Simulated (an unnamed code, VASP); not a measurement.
## Two plane-wave programs on Zn

INCAR

```
SYSTEM = Zn
ALGO = Fast ; EDIFF = 1E-7
ENCUT = 520 ; GGA = PE
ISIF = 2 ; ISMEAR = 0
LASPH = .True. ; LCHARG = .False.
LREAL = .False. ; LWAVE = .False.
NBANDS = 19 ; NELM = 80
PREC = Accurate ; SIGMA = 0.15
```

KPOINTS

```
k-points
0
Gamma
  24 24 10
  0 0 0
```

File POSCAR:

```
Zn
1.0
    2.7447419948      0.0000000000      0.0000000000
   -1.3723709974      2.3770162943      0.0000000000
    0.0000000000      0.0000000000      4.9467000000
Zn
2
Direct
    0.3333333333      0.6666666667      0.2500000000
    0.6666666667      0.3333333333      0.7500000000
```

Input for the unnamed code:

```yaml
crystal:
  lattice:
    - [2.7447419948, 0.0, 0.0]
    - [-1.3723709974, 2.3770162943, 0.0]
    - [0.0, 0.0, 4.9467]
  atoms:
    - { symbol: Zn, position: [0.3333333333, 0.6666666667, 0.25] }
    - { symbol: Zn, position: [0.6666666667, 0.3333333333, 0.75] }
basis:
  ecutwfc: 420
kpoints:
  mp_grid: { grid: [24, 24, 10] }
hamiltonian:
  xc: pbe
scf:
  occupations: { method: gaussian, width: 0.15 }
output:
  forces: true
  stress: true
  eigenvalues: true
```

Change from the starting cell: strain +0.0300 x Voigt [1, 1, 0, 0, 0, 0], atoms carried along.

Alike in both runs: task single point; functional PBE; k mesh 24 × 24 × 10; occupations gaussian, width 0.15 eV; no spin polarisation.

|  | VASP | unnamed code |
| --- | --- | --- |
| version | VASP 6.6.1 | unnamed code |
| potentials or method | VASP PAW PBE potentials, release 64 (Zn) | scalar-relativistic, plane waves, PAW |
| plane-wave cutoff (eV) | 520 | 420 |
| valence electrons in the cell | 24 | 24 |

VASP gave:

* gap on the k mesh at the Fermi level (eV): none
* pressure (GPa): -3.8
* traceless stress, the component that is largest in VASP (GPa): 1.60

Problem. Estimate the unnamed code's values.

Solution. gap on the k mesh at the Fermi level (eV): none; pressure (GPa): -4.2; traceless stress, the component that is largest in VASP (GPa): 1.70.

A gap of «none» marks a metal or a gap that the smearing closes. The functional is the same, so the differences come from potentials, cutoffs and numerics.

Run times:

|  | unnamed code | VASP |
| --- | --- | --- |
| wall time | 8.4 s | not given |
| run on | 1 thread | 1 core |
| processor | Arm Neoverse V1 | Intel Xeon 8259CL |
| launch command | `dft run input.yaml --threads 1 --pin off --max-ram 2560MiB --backend cpu --events-out ev --progress --plain --runs-dir out` | `mpirun -np 1 vasp_std > vasp.out` |

Each time is that of a single run on a shared host, so it is rough. A run may also have computed things that aren't shown. The unnamed code was a development build.
